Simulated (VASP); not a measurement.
# Zn36H2SO36 in VASP: single point with RPBE

Aim: the single point of Zn36H2SO36 with RPBE.

Program: VASP 6.6.1. These are calculated values, not measurements. Logs are shortened: lines on timing, memory, paths and dates and some standing lists are left out, and cuts for length are marked.

### Step 1. The cell of the first run

The cell holds a slab with vacuum, 75 atoms: a = 9.750 Å, b = 10.414 Å, c = 22.067 Å, α = 90.00°, β = 90.00°, γ = 90.00°.

### Step 2. Single point, RPBE

Input file INCAR:

```
PREC = Accurate ; ENCUT = 520
EDIFF = 1E-6 ; ISMEAR = 0
SIGMA = 0.03 ; LREAL = Auto
LASPH = T ; NELM = 120
ALGO = Normal ; ISIF = 2
LWAVE = F ; LCHARG = F
GGA = RP ; NBANDS = 371
GGA_COMPAT = F ; NELMDL = -8
```

Input file KPOINTS:

```
Automatic mesh
0
Gamma
  1 1 1
```

Input file POSCAR:

```
Zn36H2SO36
1.0
    9.7500000000      0.0000000000      0.0000000000
    0.0000000000     10.4140000000      0.0000000000
    0.0000000000      0.0000000000     22.0673593120
Zn O S H
36 36 1 2
Direct
    0.1666666700      0.0000000000      0.1132895000
    0.0000000000      0.2500000000      0.1558045100
   -0.0017035400      0.0002187400      0.2429644200
    0.1650376600      0.2562371300      0.2823146200
    0.1577680500      0.0026498000      0.3703540600
   -0.0008594200      0.2724797500      0.3978293500
    0.1666666700      0.5000000000      0.1132895000
    0.0000000000      0.7500000000      0.1558045100
   -0.0015347600      0.5061843600      0.2428901800
    0.1692734500      0.7512689900      0.2862687500
    0.1659273900      0.5071521800      0.3743160200
   -0.0021263600      0.7670129000      0.4015668400
    0.5000000000      0.0000000000      0.1132895000
    0.3333333300      0.2500000000      0.1558045100
    0.3309192700      0.0041621600      0.2412556300
    0.5003620500      0.2519869400      0.2812863000
    0.5109908000     -0.0026931300      0.3676864800
    0.3352872400      0.2775632400      0.3955750200
    0.5000000000      0.5000000000      0.1132895000
    0.3333333300      0.7500000000      0.1558045100
    0.3326935400      0.5034983800      0.2423678200
    0.5001541900      0.7544178800      0.2802299300
    0.5036426000      0.5086760800      0.3692969200
    0.3458253200      0.7387866500      0.4177774400
    0.8333333300      0.0000000000      0.1132895000
    0.6666666700      0.2500000000      0.1558045100
    0.6705501100      0.0019929400      0.2422368300
    0.8341543900      0.2542387300      0.2831323400
    0.8315198300     -0.0029371600      0.3770723400
    0.6653495600      0.2681657000      0.3973262300
    0.8333333300      0.5000000000      0.1132895000
    0.6666666700      0.7500000000      0.1558045100
    0.6682513400      0.5035035700      0.2424478200
    0.8291363000      0.7523133000      0.2879490000
    0.8301945300      0.5062620400      0.3760975200
    0.6516637800      0.7589778900      0.4185715900
    0.1666666700      0.1885000000      0.1132895000
    0.0000000000      0.4385000000      0.1558045100
   -0.0000120200      0.1906462000      0.2431290300
    0.1656937800      0.4458119700      0.2851894000
    0.1682431300      0.1923011000      0.3710672600
   -0.0001304600      0.4483356900      0.4127729800
    0.1666666700      0.6885000000      0.1132895000
    0.0000000000      0.9385000000      0.1558045100
   -0.0010946400      0.6957119200      0.2457218400
    0.1676138000      0.9427781000      0.2849880900
    0.1732903100      0.6992220700      0.3757058600
    0.0021291500      0.9453142200      0.4153046800
    0.5000000000      0.1885000000      0.1132895000
    0.3333333300      0.4385000000      0.1558045100
    0.3312371400      0.1931010400      0.2429700600
    0.5002492800      0.4410418700      0.2824366800
    0.4974897500      0.1879871500      0.3695899600
    0.3366552600      0.4522592600      0.4112452600
    0.5000000000      0.6885000000      0.1132895000
    0.3333333300      0.9385000000      0.1558045100
    0.3304998600      0.6922972400      0.2420211300
    0.4987882400      0.9455901600      0.2816444600
    0.5003593300      0.6963259200      0.3630560600
    0.3336314100      0.9403714400      0.4116028900
    0.8333333300      0.1885000000      0.1132895000
    0.6666666700      0.4385000000      0.1558045100
    0.6683316900      0.1915836600      0.2429131000
    0.8335094300      0.4444035100      0.2859550400
    0.8338732600      0.1895679100      0.3708136500
    0.6626802400      0.4436350000      0.4125220900
    0.8333333300      0.6885000000      0.1132895000
    0.6666666700      0.9385000000      0.1558045100
    0.6696178400      0.6923648300      0.2420965200
    0.8335988400      0.9429776400      0.2864187200
    0.8246829700      0.6968973700      0.3767612900
    0.6639119800      0.9435167500      0.4137787200
    0.4948813200      0.7138148500      0.5012444100
    0.4955421300      0.5843040700      0.4946354300
    0.3380487800      0.9727914500      0.4528241100
```

Potentials or basis: VASP PAW PBE potentials, release 64 (Zn, O, S, H).

Run with:

```bash
$ cat potpaw_PBE.64/Zn/POTCAR potpaw_PBE.64/O/POTCAR potpaw_PBE.64/S/POTCAR potpaw_PBE.64/H/POTCAR > POTCAR
$ mpirun -np 1 vasp_gam > vasp.out
```

OUTCAR:

```text
PREC = Accurate
   ENCUT = 520
   EDIFF = 1E-6
   ISMEAR = 0
   LREAL = Auto
   LASPH = T
   NELM = 120
   ISIF = 2
   GGA = RP
   NELMDL = -8

 ion  position               nearest neighbor table
   1  0.167  0.000  0.113-  37 1.96  56 1.98  44 1.98
   2  0.000  0.250  0.156-  38 1.96  37 1.98  61 1.98  39 2.02
   3  0.998  0.000  0.243-  70 1.96  39 1.98  46 1.99  44 2.03
   4  0.165  0.256  0.282-  39 1.95  51 1.95  40 1.98  41 2.07  18 3.01   6 3.02
   5  0.158  0.003  0.370-  48 1.91  41 1.98  46 1.99  60 2.05  12 2.99
   6  0.999  0.272  0.398-  42 1.86  65 1.92  41 1.94  35 2.98  11 2.98  28 3.00   4 3.02
   7  0.167  0.500  0.113-  43 1.96  50 1.98  38 1.98
   8  0.000  0.750  0.156-  44 1.96  43 1.98  67 1.98  45 2.06
   9  0.998  0.506  0.243-  45 1.97  64 1.98  40 1.98  38 2.05
  10  0.169  0.751  0.286-  57 1.95  45 1.97  46 1.99  47 2.05
  11  0.166  0.507  0.374-  42 1.93  54 1.94  47 2.00  40 2.07  18 2.94   6 2.98
  12  0.998  0.767  0.402-  48 1.88  71 1.92  47 1.94  29 2.94   5 2.99  34 3.00
  13  0.500  0.000  0.113-  49 1.96  56 1.98  68 1.98
  14  0.333  0.250  0.156-  50 1.96  37 1.98  49 1.98  51 2.01
  15  0.331  0.004  0.241-  58 1.96  51 1.97  46 1.97  56 2.01
  16  0.500  0.252  0.281-  63 1.95  51 1.95  52 1.97  53 2.06  18 3.00  30 3.03
  17  0.511  0.997  0.368-  72 1.89  58 1.98  53 1.99  60 2.07
[... 41 lines left out ...]
  59  0.500  0.696  0.363-  22 1.93  23 1.96  24 1.98  36 2.03
  60  0.334  0.940  0.412-  75 0.97   5 2.05  17 2.07  24 2.11
  61  0.833  0.188  0.113-  25 1.96  26 1.98   2 1.98
  62  0.667  0.438  0.156-  26 1.96  31 1.98  19 1.98  33 2.03
  63  0.668  0.192  0.243-  16 1.95  28 1.96  27 1.97  26 2.02
  64  0.834  0.444  0.286-  33 1.97   9 1.98  28 1.98  35 2.09
  65  0.834  0.190  0.371-   6 1.92  30 1.93  29 2.01  28 2.05
  66  0.663  0.444  0.413-  30 1.86  35 1.93  23 1.94
  67  0.833  0.688  0.113-  31 1.96  32 1.98   8 1.98
  68  0.667  0.938  0.156-  32 1.96  25 1.98  13 1.98  27 2.02
  69  0.670  0.692  0.242-  34 1.96  22 1.96  33 1.97  32 2.00
  70  0.834  0.943  0.286-   3 1.96  27 1.96  34 1.99  29 2.08
  71  0.825  0.697  0.377-  12 1.92  35 1.99  36 2.03  34 2.04
  72  0.664  0.944  0.414-  17 1.89  29 1.91  36 1.93
  73  0.495  0.714  0.501-  74 1.36  24 2.36  36 2.43
  74  0.496  0.584  0.495-  73 1.36
  75  0.338  0.973  0.453-  60 0.97

  LATTYP: Found a simple orthorhombic cell.
 ALAT       =     9.7500000000
 B/A-ratio  =     1.0681025641
 C/A-ratio  =     2.2633189038

  Lattice vectors:

 A1 = (   9.7500000000,   0.0000000000,   0.0000000000)
 A2 = (   0.0000000000,  10.4140000000,   0.0000000000)
 A3 = (   0.0000000000,   0.0000000000,  22.0673593120)

Analysis of symmetry for initial positions (statically):
=====================================================================
 Subroutine PRICEL returns:
 Original cell was already a primitive cell.

 Routine SETGRP: Setting up the symmetry group for a
 simple orthorhombic supercell.

 Subroutine GETGRP returns: Found  1 space group operations
 (whereof  1 operations were pure point group operations)
 out of a pool of  8 trial point group operations.

The static configuration has the point symmetry C_1 .

Analysis of symmetry for dynamics (positions and initial velocities):
=====================================================================
 Subroutine PRICEL returns:
 Original cell was already a primitive cell.

 Routine SETGRP: Setting up the symmetry group for a
 simple orthorhombic supercell.

 Subroutine GETGRP returns: Found  1 space group operations
 (whereof  1 operations were pure point group operations)
 out of a pool of  8 trial point group operations.

The dynamic configuration has the point symmetry C_1 .

 Subroutine INISYM returns: Found  1 space group operations
 (whereof  1 operations are pure point group operations),
 and found     1 'primitive' translations
[... 182 lines left out ...]
     0.000000000  0.096024582  0.000000000     0.000000000  1.000000000  0.000000000
     0.000000000  0.000000000  0.045315798     0.000000000  0.000000000  1.000000000

  Length of vectors
     0.102564103  0.096024582  0.045315798

  Shift w.r.t. Gamma in fractional coordinates (k-lattice)
     0.000000000  0.000000000  0.000000000

 Subroutine IBZKPT returns following result:
 ===========================================

 Found      1 irreducible k-points:

 Following reciprocal coordinates:
            Coordinates               Weight
  0.000000  0.000000  0.000000      1.000000
   k-points           NKPTS =      1   k-points in BZ     NKDIM =      1   number of bands    NBANDS=    371
   number of dos      NEDOS =    301   number of ions     NIONS =     75
   total plane-waves  NPLWV = ******
   dimension x,y,z NGX =    80 NGY =   80 NGZ =  168
   dimension x,y,z NGXF=   160 NGYF=  160 NGZF=  336
   ions per type =              36  36   1   2
   NGX,Y,Z   is equivalent  to a cutoff of  13.64, 12.77, 12.66 a.u.
   NGXF,Y,Z  is equivalent  to a cutoff of  27.28, 25.54, 25.31 a.u.
 SYSTEM =  unknown system
   PREC   = accura    normal or accurate (medium, high low for compatibility)
   ISTART =      0    job   : 0-new  1-cont  2-samecut
   ICHARG =      2    charge: 1-file 2-atom 10-const
   ISPIN  =      1    spin polarized calculation?
   LNONCOLLINEAR =      F non collinear calculations
   LSORBIT =      F    spin-orbit coupling
   LASPH  =      T    aspherical Exc in radial PAW
   ENCUT  =  520.0 eV  38.22 Ry    6.18 a.u.  18.13 19.36 41.03*2*pi/ulx,y,z
   NELM   =    120;   NELMIN=  2; NELMDL= -8     # of ELM steps
   EDIFF  = 0.1E-05   stopping-criterion for ELM
   LREAL  =      T    real-space projection
   EDIFFG = 0.1E-04   stopping-criterion for IOM
   NSW    =      0    number of steps for IOM
   IBRION =     -1    ionic relax: 0-MD 1-quasi-New 2-CG
   NFREE  =      0    steps in history (QN), initial steepest desc. (CG)
   ISIF   =      2    stress and relaxation
   ISYM   =      2    0-nonsym 1-usesym 2-fastsym
   POTIM  = 0.5000    time-step for ionic-motion
   TEBEG  =    0.0;   TEEND  =   0.0 temperature during run
   PSTRESS=    0.0 pullay stress
   NELECT =     656.0000    total number of electrons
   NUPDOWN=      -1.0000    fix difference up-down
   EMIN   =  10.00;   EMAX   =-10.00  energy-range for DOS
   EFERMI =   0.00;   METHOD = LEGACY
   ISMEAR =     0;   SIGMA  =   0.03  broadening in eV -4-tet -1-fermi 0-gaus
   EFERMI_NEDOS =   21; number of points for ismear=-14 and -15
   IALGO  =     38    algorithm
   IMIX   =      4    mixing-type and parameters
     AMIX     =   0.40;   BMIX     =  1.00
     AMIX_MAG =   1.60;   BMIX_MAG =  1.00
  volume/ion in A,a.u.               =      29.88       201.61
  Fermi-wavevector in a.u.,A,eV,Ry     =   1.087056  2.054238 16.077879  1.181691
  Thomas-Fermi vector in A             =   2.223207
   LORBIT       =      0    0 simple, 1 ext, 2 COOP (PROOUT), +10 PAW based schemes
   GGA     = RP    functional components
   LHFCALC =     F    Hartree Fock is set to
   AEXX    =    0.0000 exact exchange contribution
   IVDW    =     0    specifies the selected vdW correction
   LEPSILON=     F    determine dielectric tensor
   LRPA    =     F    only Hartree local field effects (RPA)
 non-spin polarized calculation
 Gauss-broadening in eV      SIGMA  =   0.03
  energy-cutoff  :      520.00
  volume of cell :     2240.64
 maximum number of plane-waves:     30177
 NGX is ok and might be reduce to    80
   NGX = 37   NGY = 39   NGZ = 83

 number of electron     655.9999940 magnetization

 Free energy of the ion-electron system (eV)
  ---------------------------------------------------
  ext. energy  EPLUGINS =         0.00000000
  ---------------------------------------------------
  free energy    TOTEN  =      -294.18865226 eV

  energy without entropy =     -294.18865226  energy(sigma->0) =     -294.18865226

 E-fermi :  -2.2785     XC(G=0):  -4.8523

 val. band max:       -2.4270685508   @ k =   0.0000   0.0000   0.0000
 cond. band min:      -1.6635513714   @ k =   0.0000   0.0000   0.0000
 fundamental gap:      0.7635171794
 Fermi energy:        -2.2784646309

 k-point     1 :       0.0000    0.0000    0.0000
  band No.  band energies     occupation
      1     -22.3903      2.00000
      2     -20.8405      2.00000
      3     -20.6829      2.00000
      4     -20.6092      2.00000
      5     -20.5891      2.00000
      6     -20.5419      2.00000
[... 332 lines left out ...]
    339       1.3577      0.00000
    340       1.4637      0.00000
 [bands above 340 left out]

------------------------ aborting loop because EDIFF is reached ----------------------------------------

  FORCE on cell =-STRESS in cart. coord.  units (eV):
  Direction    XX          YY          ZZ          XY          YZ          ZX
  --------------------------------------------------------------------------------------
  -------------------------------------------------------------------------------------
  Total       51.0297318     43.1569583     23.8130159      0.0563255     -3.1521190      0.0680206
  in kB       36.4889455     30.8594978     17.0275604      0.0402757     -2.2539311      0.0486383
  external PRESSURE =      28.1253346 kB  Pullay stress =       0.0000000 kB

 VOLUME and BASIS-vectors are now :
 -----------------------------------------------------------------------------
  energy-cutoff  :      520.00
  volume of cell :     2240.64
      direct lattice vectors                 reciprocal lattice vectors
     9.750000000  0.000000000  0.000000000     0.102564103  0.000000000  0.000000000
     0.000000000 10.414000000  0.000000000     0.000000000  0.096024582  0.000000000
     0.000000000  0.000000000 22.067359312     0.000000000  0.000000000  0.045315798

 POSITION                                       TOTAL-FORCE (eV/Angst)
 -----------------------------------------------------------------------------------
      1.62500      0.00000      2.50000        -0.019622      1.074589      0.718087
      0.00000      2.60350      3.43819        -0.007947     -0.824628     -0.707885
      9.73339      0.00228      5.36158         0.006701     -0.018629     -0.052666
      1.60912      2.66845      6.22994        -0.006053     -0.002661      0.059660
      1.53824      0.02760      8.17274         0.030292      0.003650      0.087574
      9.74162      2.83760      8.77904         0.004752     -0.091134      0.283857
[... 67 lines left out ...]
      4.83154      6.08494     10.91530        -0.002628      0.120865      0.073477
      3.29598     10.13065      9.99263        -0.002538      0.033562      0.097229
 -----------------------------------------------------------------------------------
    total drift:                               -0.003563      0.006684      0.016601

  FREE ENERGIE OF THE ION-ELECTRON SYSTEM (eV)
  ---------------------------------------------------
  free  energy   TOTEN  =      -294.1886522605 eV

  energy  without entropy=     -294.1886522605  energy(sigma->0) =     -294.18865226
```

It took 53 min on 1 thread of Intel Xeon Platinum 8375C at 2.90GHz (Ice Lake), shared host; peak memory 1.9 GiB.

Results:

```yaml
Free_energy: -294.1887 eV
Largest_force: 1.316 eV/Å
Band_gap_on_the_k_mesh: 0.76 eV
```

Forces on the atoms (eV/Å):
```
Zn  -0.020  1.075  0.718
Zn  -0.008 -0.825 -0.708
Zn   0.007 -0.019 -0.053
Zn  -0.006 -0.003  0.060
Zn   0.030  0.004  0.088
Zn   0.005 -0.091  0.284
Zn   0.007  1.087  0.736
Zn  -0.019 -0.903 -0.486
Zn  -0.001 -0.020 -0.068
Zn  -0.016 -0.014  0.061
Zn  -0.008 -0.010  0.061
Zn  -0.001 -0.098  0.277
Zn   0.021  1.070  0.743
Zn  -0.007 -0.771 -0.801
Zn  -0.011 -0.012 -0.056
Zn   0.002 -0.013  0.055
Zn  -0.043  0.004  0.068
Zn  -0.007 -0.077  0.264
Zn   0.003  1.082  0.749
Zn  -0.036 -0.841 -0.787
Zn   0.000 -0.021 -0.050
Zn   0.000  0.017 -0.040
Zn   0.003 -0.032  0.058
Zn  -0.031 -0.038  0.305
Zn  -0.002  1.073  0.726
Zn   0.016 -0.794 -0.755
Zn   0.011 -0.016 -0.050
Zn   0.000  0.001  0.053
Zn   0.017  0.005  0.074
Zn   0.000 -0.101  0.276
Zn  -0.011  1.091  0.724
Zn   0.054 -0.836 -0.760
Zn   0.006 -0.019 -0.051
Zn   0.008 -0.017  0.065
Zn   0.010 -0.016  0.064
Zn   0.039 -0.099  0.286
O   -0.001 -0.472 -0.152
O   -0.005  0.239 -0.508
O    0.001 -0.004 -0.036
O   -0.003  0.034  0.055
O    0.014 -0.061  0.059
O   -0.001  0.150  0.361
O   -0.074 -0.459 -0.156
O    0.009  0.211 -0.601
O   -0.009  0.046 -0.041
O    0.011  0.006  0.015
O    0.016  0.017  0.035
O    0.009  0.137  0.393
O   -0.010 -0.467 -0.133
O   -0.024  0.182 -0.699
O   -0.003  0.009 -0.025
O   -0.005  0.005  0.030
O   -0.019 -0.078  0.060
O    0.000  0.133  0.330
O   -0.005 -0.450 -0.167
O   -0.031  0.213 -0.773
O    0.002  0.017 -0.027
O   -0.019  0.013  0.002
O    0.029  0.035 -0.001
O   -0.010  0.048  0.181
O    0.008 -0.470 -0.155
O    0.026  0.176 -0.689
O    0.010  0.005 -0.036
O    0.002  0.026  0.067
O    0.004 -0.084  0.040
O   -0.005  0.112  0.337
O    0.074 -0.470 -0.167
O    0.023  0.226 -0.714
O    0.010  0.016 -0.033
O    0.001  0.025  0.064
O   -0.063 -0.004  0.052
O    0.019  0.110  0.334
S    0.011 -0.149  0.395
H   -0.003  0.121  0.073
H   -0.003  0.034  0.097
```

Caveat: the k points lie up to 0.64 Å⁻¹ apart; there is no dipole correction, which matters where the two faces differ; semilocal functionals underestimate gaps, and a narrow one can read as zero; the PAW data sets were made with another functional, which shifts forces and pressure a little.
